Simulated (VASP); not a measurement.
Cs4Zn, 5 atoms in the cell. It takes space group Pm-3m (No. 221, cubic). The conventional cell has a = 7.726 Å, b = 7.726 Å, c = 7.726 Å, α = 90.00°, β = 90.00°, γ = 90.00°. Cs (site symmetry 4/mmm) has 2 Zn at 3.86 Å within 5.1 Å. Within 5.1 Å of Zn (site symmetry m-3m) lie 6 Cs at 3.86 Å. 

```yaml
Program: VASP 6.6.1
Task: single point
Functional: PBE
Potentials_or_basis: VASP PAW PBE potentials, release 64 (Cs_sv, Zn)
Cutoff: 500 eV
k_mesh: 6 × 6 × 6
Occupations: fermi-dirac, width 0.15 eV
Spin: no spin polarisation
Dipole_correction: no
Further_INCAR_settings: ALGO = Normal; EDIFF = 1e-06; NBANDS = 32
```

Potentials or basis: VASP PAW PBE potentials, release 64 (Cs_sv, Zn).

Command:

```console
$ cat potpaw_PBE.64/Cs_sv/POTCAR potpaw_PBE.64/Zn/POTCAR > POTCAR
$ mpirun -np 1 vasp_std > vasp.out
```

Hardware: 1 thread of Intel Xeon 8481C, with other jobs on the host.

Task: Estimate the wall time of this run.

Result: It took 4.1 min on 1 thread of Intel Xeon 8481C (shared host), peak memory 0.55 GiB. Counts: scf iterations 12, k points 20.
